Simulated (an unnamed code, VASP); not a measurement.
Two plane-wave programs on BaZrO3

```
CELL_PARAMETERS angstrom
4.18150 0.00000 0.00000
0.00000 4.18150 0.00000
0.00000 0.00000 4.18150
ATOMIC_POSITIONS crystal
Ba 0.00000 0.00000 0.00000
Zr 0.50000 0.50000 0.50000
O 0.00000 0.50000 0.50000
O 0.50000 0.50000 0.00000
O 0.50000 0.00000 0.50000
```

Alike in both runs: task single point; functional r2SCANh; k mesh 4 × 4 × 4; occupations gaussian, width 0.05 eV; no spin polarisation.

|  | VASP | unnamed code |
| --- | --- | --- |
| version | VASP 6.6.1 | unnamed code |
| potentials or method | VASP PAW PBE potentials, release 64 (Ba_sv, Zr_sv, O) | scalar-relativistic, plane waves, PAW |
| plane-wave cutoff (eV) | 520 | 500 |
| valence electrons in the cell | 40 | 40 |

|  | VASP | unnamed code | unnamed code less VASP |
| --- | --- | --- | --- |
| gap on the k mesh at the Fermi level (eV) | 4.55 | 4.60 | +0.048 |
| least direct gap on the mesh (eV) | 4.81 | 4.83 | +0.020 |
| pressure (GPa) | 2.9 | 1.8 | -1.09 |

VASP's potentials were made for PBE, not for r2SCANh. With one functional, cell and mesh, what is left measures potentials, basis and numerics. The unnamed code's warnings: stress exchange threshold loose, stress scf threshold loose.

Spin-orbit coupling is off throughout.

Time and hardware:

|  | VASP | unnamed code |
| --- | --- | --- |
| wall time | not given | 33 s |
| run on | 1 core | 4 threads |
| processor | Intel Xeon 8481C | Arm Neoverse N1 |
| launch command | `mpirun -np 1 vasp_std > vasp.out` | `dft run input.yaml --threads 4 --pin off --max-ram 8192MiB --backend cpu --events-out ev --progress --plain --runs-dir out` |

Each time is that of a single run on a shared host, so it is rough. A run may also have computed things that aren't shown. The unnamed code was a development build. These times show the scale of the cost.
